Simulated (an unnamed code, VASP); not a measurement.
## Si4B in VASP and in the unnamed code

File INCAR:

```
SYSTEM = Si4B
PREC = Accurate ; ENCUT = 600
EDIFF = 1E-7 ; ISMEAR = 0
SIGMA = 0.1 ; LREAL = .False.
LASPH = .True. ; NELM = 100
ALGO = Normal ; ISIF = 3
LWAVE = .False. ; LCHARG = .False.
GGA = PE ; IBRION = 2
NSW = 100 ; EDIFFG = -0.01
```

The input KPOINTS:

```
regular mesh
0
Gamma
  12 12 6
  0 0 0
```

File POSCAR:

```
Si4B
1.0
    4.0774823203      0.0000000000      0.0000000000
   -2.0387411602      3.5312032729      0.0000000000
    0.0000000000      0.0000000000      6.5367865455
Si B
4 1
Direct
    0.0000000000      0.0000000000      0.2094046773
    0.0000000000      0.0000000000      0.7905953227
    0.3333333333      0.6666666667      0.0000000000
    0.6666666667      0.3333333333      0.0000000000
    0.0000000000      0.0000000000      0.5000000000
```

Input for the unnamed code:

```yaml
crystal:
  lattice:
    - [4.0774823203, 0.0, 0.0]
    - [-2.0387411602, 3.5312032729, 0.0]
    - [0.0, 0.0, 6.5367865455]
  atoms:
    - { symbol: Si, position: [0.0, 0.0, 0.2094046773] }
    - { symbol: Si, position: [0.0, 0.0, 0.7905953227] }
    - { symbol: Si, position: [0.3333333333, 0.6666666667, 0.0] }
    - { symbol: Si, position: [0.6666666667, 0.3333333333, 0.0] }
    - { symbol: B, position: [0.0, 0.0, 0.5] }
basis:
  ecutwfc: 420
kpoints:
  mp_grid: { grid: [12, 12, 6] }
hamiltonian:
  xc: pbe
scf:
  occupations: { method: gaussian, width: 0.1 }
output:
  forces: true
  stress: true
  eigenvalues: true
  write_density: true
  write_potential: true
  elf: true
  volumetric_format: npy
relax:
  adjacent_minimum: "off"
  f_tol: 0.01
  max_steps: 80
  cell: { stress_tol: 0.05 }
```

Alike in both runs: task relaxation of cell and atoms; functional PBE; k mesh 12 × 12 × 6; occupations gaussian, width 0.1 eV; no spin polarisation.

```csv
,VASP,unnamed code
version,VASP 6.6.1,unnamed code
potentials or method,"VASP PAW PBE potentials, release 64 (Si, B)","scalar-relativistic, plane waves, PAW"
plane-wave cutoff (eV),600,420
valence electrons in the cell,19,19
```

|  | VASP | unnamed code | unnamed code less VASP |
| --- | --- | --- | --- |
| gap on the k mesh at the Fermi level, each at its own relaxed structure (eV) | none | none | - |
| relaxed volume (Å³/atom) | 18.92 | 18.93 | +0.007 |
| relaxed length of the cell vector where the two differ most in proportion (Å) | 4.076 | 4.077 | +0.0009 |

A gap of «none» marks a metal or a gap that the smearing closes.

How long it took:

|  | VASP | unnamed code |
| --- | --- | --- |
| wall time | not given | 32 s |
| run on | 1 core | 1 thread |
| processor | Intel Xeon 8259CL | Intel Xeon at 2.7 GHz |
| launch command | `mpirun -np 1 vasp_std > vasp.out` | `dft run input.yaml --threads 1 --pin off --max-ram 2560MiB --backend cpu --events-out ev --progress --plain --runs-dir out` |

Each time is that of a single run on a host shared with other jobs, which can slow it. The unnamed code's time covers its whole relaxation, of 4 steps. The unnamed code was a development build.
